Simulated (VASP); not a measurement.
**CdTeH2: single point with PBE+D3(BJ)**

The system is CdTeH2, a slab with vacuum.

```
Cd Te H
1.0
     4.67955    0.00000    0.00000
    -2.33977    4.05261    0.00000
     0.00000    0.00000   18.52995
Cd Te H
1 1 2
Direct
  0.33333 0.66667 0.24447
  0.66667 0.33333 0.21587
  0.92715 0.07285 0.32056
  0.07285 0.92715 0.32056
```

```
Program             : VASP 6.6.1
Task                : single point
Functional          : PBE
Dispersion          : D3(BJ)
Potentials or basis : VASP PAW PBE potentials, release 64 (Cd, Te, H)
Cutoff              : 400 eV
k mesh              : 6 × 6 × 1
Occupations         : gaussian, width 0.05 eV
Spin                : no spin polarisation
```

The largest force is 4.043 eV/Å, the band gap on the k mesh is 1.61 eV and the dispersion energy per atom is -0.122 eV.

Forces on the atoms (eV/Å):
```
Cd   0.004 -0.002 -0.030
Te   0.134 -0.077 -0.154
H    3.362 -1.941  0.062
H   -3.499  2.020  0.122
```

Levels at points of the mesh, in eV from the valence-band top:
| k point | band 6 | band 7 | band 8 | band 9 | band 10 | band 11 | band 12 | band 13 | band 14 | band 15 |
| --- | --- | --- | --- | --- | --- | --- | --- | --- | --- | --- |
| (0.00, 0.00, 0.00) | -7.58 | -4.22 | -0.19 | -0.01 | 0.00 | 1.61 | 3.24 | 4.73 | 5.16 | 5.36 |
| (0.50, 0.00, 0.00) | -7.37 | -4.57 | -2.63 | -1.29 | -0.35 | 2.25 | 3.99 | 4.89 | 6.52 | 6.90 |
| (0.50, 0.50, 0.00) | -7.39 | -4.41 | -2.82 | -1.13 | -0.60 | 1.97 | 3.96 | 5.62 | 6.91 | 7.21 |

It took 92 s on 1 thread of Intel(R) Xeon(R) 6975P-C (Granite Rapids) (shared host), peak memory 0.38 GiB.

Caveat: spin-orbit coupling is left out, which moves the levels of the heavy elements.
